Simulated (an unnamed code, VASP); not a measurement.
**SnPb2: VASP beside the unnamed code**

```
CELL_PARAMETERS angstrom
7.07822 0.00000 0.00000
0.00000 7.07822 0.00000
0.00000 0.00000 4.72514
ATOMIC_POSITIONS crystal
Sn 0.00000 0.00000 0.00000
Sn 0.50000 0.50000 0.50000
Pb 0.30462 0.30462 0.00000
Pb 0.19538 0.80462 0.50000
Pb 0.69538 0.69538 0.00000
Pb 0.80462 0.19538 0.50000
```

Alike in both runs: functional PBE; k mesh 4 × 4 × 4; occupations gaussian, width 0.1 eV; no spin polarisation.

The unnamed code relaxed the structure, and its values are those at the end. VASP's run is a single point on that final structure, the one shown.

|  | VASP | unnamed code |
| --- | --- | --- |
| version | VASP 6.6.1 | unnamed code |
| potentials or method | VASP PAW PBE potentials, release 64 (Sn_d, Pb_d) | scalar-relativistic, plane waves, PAW |
| plane-wave cutoff (eV) | 520 | 420 |
| valence electrons in the cell | 84 | 84 |

```csv
,VASP,unnamed code,unnamed code less VASP
gap on the k mesh at the Fermi level (eV),none,none,-
pressure (GPa),0.0,0.0,+0.04
rms of the force components (eV/Å),0.003,0.003,0.0000
```

A gap of «none» marks a metal or a gap that the smearing closes.

Neither program's run includes spin-orbit coupling.

How long it took:

|  | VASP | unnamed code |
| --- | --- | --- |
| wall time | not given | 86 s |
| run on | 1 core | 1 thread |
| processor | AMD EPYC 9R45 (Zen 5) | Arm Neoverse V1 |
| launch command | `mpirun -np 1 vasp_std > vasp.out` | `dft run input.yaml --threads 1 --pin off --max-ram 2560MiB --backend cpu --events-out ev --progress --plain --runs-dir out` |

Each time is that of a single run on a shared host, so it is rough. The unnamed code's time covers its whole relaxation, of 6 steps. The unnamed code was a development build.
